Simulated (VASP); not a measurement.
Set up this calculation in VASP 6.6.1, as the native input.

```yaml
Task: relaxation of cell and atoms
Functional: PBE
Potentials_or_basis: VASP PAW PBE potentials, release 64 (Cr_pv)
Cutoff: 600 eV
k_mesh: 6 × 6 × 6
Occupations: gaussian, width 0.1 eV
Spin: no spin polarisation
Dipole_correction: no
Further_INCAR_settings: ALGO = Normal; EDIFF = 1e-07; IBRION = 2; EDIFFG = -0.04; NSW = 90; ISIF = 3
```

The structure of Cr lies in POSCAR:

```
Cr
1.0
    2.5846343699     -1.6403315296      0.0000000000
    2.5846343699      1.6403315296      0.0000000000
   -1.8799854490      0.0000000000      3.5858537005
Cr
2
Direct
    0.0640000000      0.0640000000      0.1530000000
    0.9360000000      0.9360000000      0.8470000000
```

These files were run (other wordings do the same):

INCAR

```
PREC = Accurate
ENCUT = 600
EDIFF = 1E-7
ISMEAR = 0
SIGMA = 0.1
LREAL = False
LASPH = True
NELM = 80
ALGO = Normal
ISIF = 3
LWAVE = False
LCHARG = False
GGA = PE
IBRION = 2
NSW = 90
EDIFFG = -0.04
```

KPOINTS

```
regular mesh
0
Gamma
  6 6 6
```

Potentials or basis: VASP PAW PBE potentials, release 64 (Cr_pv).

Launch:

```console
$ cat potpaw_PBE.64/Cr_pv/POTCAR > POTCAR
$ mpirun -np 1 vasp_std > vasp.out
```

Results of the run:

| Quantity | Value |
| --- | --- |
| Relaxed volume | 11.78 Å³/atom |
| Relaxed cell | a = 2.726 Å, b = 2.726 Å, c = 4.734 Å, α = 117.37°, β = 117.37°, γ = 51.14° |
| Space group after relaxing (to 0.05 Å) | C2/m (No. 12) |
| Energy gained by relaxing | 15087.2 meV/atom |
| Ionic steps | 58 |
| Pressure after relaxing | 0.0 GPa |
| Largest force after relaxing | 0.022 eV/Å |
| Band gap on the k mesh | zero (band 12 reaches 11.54 eV, above the bottom of band 13 at 10.51 eV) |

Caveat: the k points lie up to 0.51 Å⁻¹ apart in the final cell; the volume moved by over 15 % at a fixed basis, so the end points are rough; the run has no spin polarisation.

Wall time 23 min on 1 thread of Intel(R) Xeon(R) Platinum 8259CL CPU @ 2.50GHz (Skylake/Cascade Lake), with other jobs on the host, peak memory 0.2 GiB.
